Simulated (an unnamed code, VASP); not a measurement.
# Sn2TeO3 in VASP and in the unnamed code

```
Sn Te O
1.0
    -2.28606    2.28606    4.88768
     2.28606   -2.28606    4.88768
     2.28606    2.28606   -4.88768
Sn Te O
2 1 3
Direct
  0.75000 0.25000 0.50000
  0.25000 0.75000 0.50000
  0.50000 0.50000 0.00000
  0.50000 0.00000 0.50000
  0.00000 0.50000 0.50000
  0.00000 0.00000 0.00000
```

Alike in both runs: functional PBE; k mesh 3 × 3 × 3; occupations gaussian, width 0.15 eV; no spin polarisation.

The unnamed code relaxed the structure, and its values are those at the end. VASP's run is a single point on that final structure, the one shown.

|  | VASP | unnamed code |
| --- | --- | --- |
| version | VASP 6.6.1 | unnamed code |
| potentials or method | VASP PAW PBE potentials, release 64 (Sn_d, Te, O) | scalar-relativistic, plane waves, PAW |
| plane-wave cutoff (eV) | 600 | 420 |
| valence electrons in the cell | 52 | 62 |

|  | VASP | unnamed code | unnamed code less VASP |
| --- | --- | --- | --- |
| gap on the k mesh at the Fermi level (eV) | none | none | - |
| pressure (GPa) | -0.6 | -0.3 | +0.28 |

A gap of «none» marks a metal or a gap that the smearing closes. VASP's potentials hold 52 valence electrons a cell and the unnamed code's 62, so a difference there can come from the potentials and not from the codes.

The k mesh is coarse, so the values compare programs but aren't converged. Spin-orbit coupling is off throughout.

Cost of the runs:

|  | VASP | unnamed code |
| --- | --- | --- |
| wall time | not given | 15 s |
| run on | 1 core | 1 thread |
| processor | Intel Xeon Platinum 8259CL (Skylake/Cascade Lake) | Arm Neoverse V1 |
| launch command | `mpirun -np 1 vasp_std > vasp.out` | `dft run input.yaml --threads 1 --pin off --max-ram 2560MiB --backend cpu --events-out ev --progress --plain --runs-dir out` |

Each run was timed once on a shared host, so it is rough. The unnamed code's time covers its whole relaxation, of 6 steps. The unnamed code was a development build.
